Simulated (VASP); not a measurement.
Write the native input for VASP 6.6.1 that does the following.

| Item | Value |
| --- | --- |
| Task | electric field gradients |
| Functional | LDA |
| Potentials or basis | VASP PAW LDA potentials, release 64 (Cs_sv, Cl) |
| Cutoff | 400 eV |
| k mesh | 6 × 6 × 6 |
| Occupations | fermi-dirac, width 0.02 eV |
| Spin | no spin polarisation |
| Dipole correction | no |
| Further INCAR settings | ALGO = Normal; EDIFF = 1e-08; NBANDS = 15 |

The structure of CsCl lies in POSCAR:

```
CsCl
1.0
   -0.0702000000      3.4749000000      3.4749000000
    3.4749000000     -0.0702000000      3.4749000000
    3.4749000000      3.4749000000     -0.0702000000
Cs Cl
1 1
Direct
    0.0000000000      0.0000000000      0.0000000000
    0.5000000000      0.5000000000      0.5000000000
```

This cell differs from its parent crystal: equal xy, yz and zx shear strains of -2 %.

One way to write it, as run:

INCAR

```
ALGO = Normal
EDIFF = 1E-8
ENCUT = 400
GGA_COMPAT = False
ISIF = 2
ISMEAR = -1
LASPH = True
LCHARG = False
LEFG = True
LREAL = False
LWAVE = False
NBANDS = 15
NELM = 120
PREC = Accurate
SIGMA = 0.02
```

KPOINTS

```
k-points
0
Gamma
  6 6 6
```

Potentials or basis: VASP PAW LDA potentials, release 64 (Cs_sv, Cl).

The run is started by

```sh
$ cat potpaw_LDA.64/Cs_sv/POTCAR potpaw_LDA.64/Cl/POTCAR > POTCAR
$ mpirun -np 1 vasp_std > vasp.out
```

Results of the run:

```yaml
Pressure: -1.7 GPa
Band_gap_on_the_k_mesh: 4.47 eV (least direct gap 4.48 eV)
Largest_electric_field_gradient_by_atom: Cs +9.0; Cl -1.8 V/Å²
```

Caveat: the cell differs from its parent crystal (equal xy, yz and zx shear strains of -2 %); without QUAD_EFG the Cq values of the log hold for a quadrupole moment of 1 mb, not for the nuclei; spin-orbit coupling is left out, which moves the levels of the heavy elements.

Wall time 34 s on 1 thread of Intel Xeon 8259CL (shared host), peak memory 0.16 GiB.
